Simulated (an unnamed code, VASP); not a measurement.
# Two plane-wave programs on CoBi

```xyz
2
Lattice="0.0000 2.6546 2.6546 2.6546 0.0000 2.6546 2.6546 2.6546 0.0000" Properties=species:S:1:pos:R:3 pbc="T T T"
Co    0.0000    0.0000    0.0000
Bi    2.6546    2.6546    2.6546
```

Change from the starting cell: volume scaled by 0.95, PAW files.

Alike in both runs: task electric field gradients; functional PBE; k mesh 13 × 13 × 13; occupations fermi-dirac, width 0.05 eV; collinear spin.

|  | VASP | unnamed code |
| --- | --- | --- |
| version | VASP 6.6.1 | unnamed code |
| potentials or method | VASP PAW PBE potentials, release 64 (Co, Bi_d) | PAW with the unnamed code's default frozen-core files, scalar-relativistic |
| plane-wave cutoff (eV) | 520 | 420 |
| valence electrons in the cell | 24 | 32 |

|  | VASP | unnamed code | unnamed code less VASP |
| --- | --- | --- | --- |
| pressure (GPa) | 5.0 | 5.0 | +0.06 |
| net moment per atom (μB) | 0.21 | 0.21 | +0.001 |

VASP's potentials hold 24 valence electrons a cell and the unnamed code's 32, so a difference there can come from the potentials and not from the codes.

Spin-orbit coupling is off throughout.

Cost of the runs:

|  | VASP | unnamed code |
| --- | --- | --- |
| wall time | not given | 6.6 s |
| run on | 1 core | 1 thread |
| processor | AMD EPYC 9R45 (Zen 5) | not recorded |
| launch command | `mpirun -np 1 vasp_std > vasp.out` | `dft run input.yaml --threads 1 --pin off --max-ram 3072MiB --backend cpu --events-out ev --progress --plain --runs-dir out` |

Each run was timed once on a host shared with other jobs, which can slow it. A time includes anything else that the run computed. The unnamed code was a development build. These times show the scale of the cost.
